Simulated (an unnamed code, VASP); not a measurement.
## Sc3Al: VASP beside the unnamed code

```xyz
4
Lattice="3.1831 0.0000 0.0000 -1.5915 2.7566 0.0000 0.0000 0.0000 9.9491" Properties=species:S:1:pos:R:3 pbc="T T T"
Sc    0.0000    0.0000    0.0000
Sc    1.5915    0.9189    7.2719
Sc    1.5915    0.9189    2.6772
Al    0.0000    0.0000    4.9746
```

Change from the starting cell: species swapped into the Mg3Zn type (P-6m2, No. 187).

Alike in both runs: task single point; functional PBE; k mesh 6 × 6 × 2; occupations gaussian, width 0.1 eV; collinear spin.

|  | VASP | unnamed code |
| --- | --- | --- |
| version | VASP 6.6.1 | unnamed code |
| potentials or method | VASP PAW PBE potentials, release 64 (Sc_sv, Al), cutoff 520 eV | scalar-relativistic, plane waves, PAW |
| valence electrons in the cell | 36 | 36 |

|  | VASP | unnamed code | unnamed code less VASP |
| --- | --- | --- | --- |
| gap on the k mesh at the Fermi level (eV) | none | none | - |
| pressure (GPa) | 3.3 | 3.3 | -0.05 |
| traceless stress, the component that is largest in VASP (GPa) | -0.26 | -0.28 | -0.018 |
| rms of the force components (eV/Å) | 0.124 | 0.124 | -0.0004 |
| net moment per atom (μB) | 0.22 | 0.22 | +0.002 |
| size of the moment on the site where the two differ most (μB) | 0.28 | 0.32 | +0.039 |

Site moments also hang on the region over which each program counts them. Atom by atom the forces differ by 0.000 eV/Å (rms over components). A gap of «none» marks a metal or a gap that the smearing closes.

The k mesh is coarse, so the values compare programs but aren't converged.

Cost of the runs:

- unnamed code: 12 s of wall time on 1 thread of an Arm Neoverse V1, started by `dft run input.yaml --threads 1 --pin off --max-ram 2560MiB --backend cpu --events-out ev --progress --plain --runs-dir out`.

Each run was timed once on a host shared with other jobs, which can slow it. A time includes anything else that the run computed. The unnamed code was a development build. These times show the scale of the cost.
